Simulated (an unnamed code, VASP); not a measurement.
**Two plane-wave programs on MnS**

File INCAR:

```
PREC = Accurate ; ENCUT = 680
EDIFF = 1E-7 ; ISMEAR = -1
SIGMA = 0.05 ; LREAL = False
LASPH = True ; NELM = 200
ALGO = Normal ; ISIF = 3
LWAVE = False ; LCHARG = False
ISPIN = 2 ; MAGMOM = 4 0
LORBIT = 11 ; LMAXMIX = 4
LDAU = True ; LDAUTYPE = 2
LDAUL = 2 -1 ; LDAUU = 3 0
LDAUJ = 0 0 ; LDAUPRINT = 1
GGA = CA ; IBRION = 2
NSW = 60 ; EDIFFG = -0.01
GGA_COMPAT = False ; NELMIN = 4
```

File KPOINTS:

```
Automatic mesh
0
Gamma
  9 9 9
```

POSCAR

```
MnS
1.0
    0.0000000000      2.6045000000      2.6045000000
    2.6045000000      0.0000000000      2.6045000000
    2.6045000000      2.6045000000      0.0000000000
Mn S
1 1
Direct
    0.0000000000      0.0000000000      0.0000000000
    0.5000000000      0.5000000000      0.5000000000
```

File input.yaml:

```yaml
crystal:
  lattice:
    - [0.0, 2.6045, 2.6045]
    - [2.6045, 0.0, 2.6045]
    - [2.6045, 2.6045, 0.0]
  atoms:
    - { symbol: Mn, position: [0.0, 0.0, 0.0], spin: 4.0 }
    - { symbol: S, position: [0.5, 0.5, 0.5] }
hamiltonian:
  xc: lda
  pseudopotentials: { kind: paw }
  hubbard: { sites: [{ species: Mn, l: d, u_eff: 3.0 }] }
magnetization:
  spin_polarized: true
kpoints:
  mp_grid: { grid: [9, 9, 9] }
scf:
  occupations: { method: fermi_dirac, width: 0.05 }
output:
  forces: true
  stress: true
  eigenvalues: true
  write_density: true
  write_potential: true
  elf: true
  volumetric_format: npy
relax:
  f_tol: 0.01
  max_steps: 40
  cell: { stress_tol: 0.05 }
```

Alike in both runs: task relaxation of cell and atoms; functional LDA; k mesh 9 × 9 × 9; occupations fermi-dirac, width 0.05 eV; collinear spin; Hubbard terms Mn d U = 3.0 eV.

|  | VASP | unnamed code |
| --- | --- | --- |
| version | VASP 6.6.1 | unnamed code |
| potentials or method | VASP PAW LDA potentials, release 64 (Mn_sv, S) | unnamed-code PAW |
| plane-wave cutoff (eV) | 680 | 420 |
| valence electrons in the cell | 21 | 21 |

```csv
,VASP,unnamed code,unnamed code less VASP
"gap on the k mesh at the Fermi level, each at its own relaxed structure (eV)",none,none,-
net moment per atom (μB),2.43,2.49,+0.057
size of the moment on the site where the two differ most (μB),4.26,4.40,+0.135
relaxed volume (Å³/atom),16.51,17.03,+0.517
relaxed length of the cell vector where the two differ most in proportion (Å),3.601,3.639,+0.0372
```

LDA's correlation is that of Perdew and Zunger in VASP and of Perdew and Wang (1992) in the unnamed code. Site moments also hang on the region over which each program counts them. The programs project onto different local orbitals, so the same U acts differently, and such runs can settle in different states. A gap of «none» marks a metal or a gap that the smearing closes.

Noted on the unnamed code's run: the magnetic or orbital state may not be the lowest; the plane-wave basis is chosen anew once the cell has moved, so the energies of steps on either side of that aren't comparable.

Cost of the runs:

- unnamed code: 7.1 s of wall time on 2 threads of an Arm Neoverse V2, started by `dft run input.yaml --threads 2 --pin off --max-ram 5632MiB --backend cpu --events-out ev --progress --plain --runs-dir out`.

Each time is that of a single run on a host shared with other jobs, which can slow it. The unnamed code's time covers its whole relaxation, of 5 steps. The unnamed code was a development build.
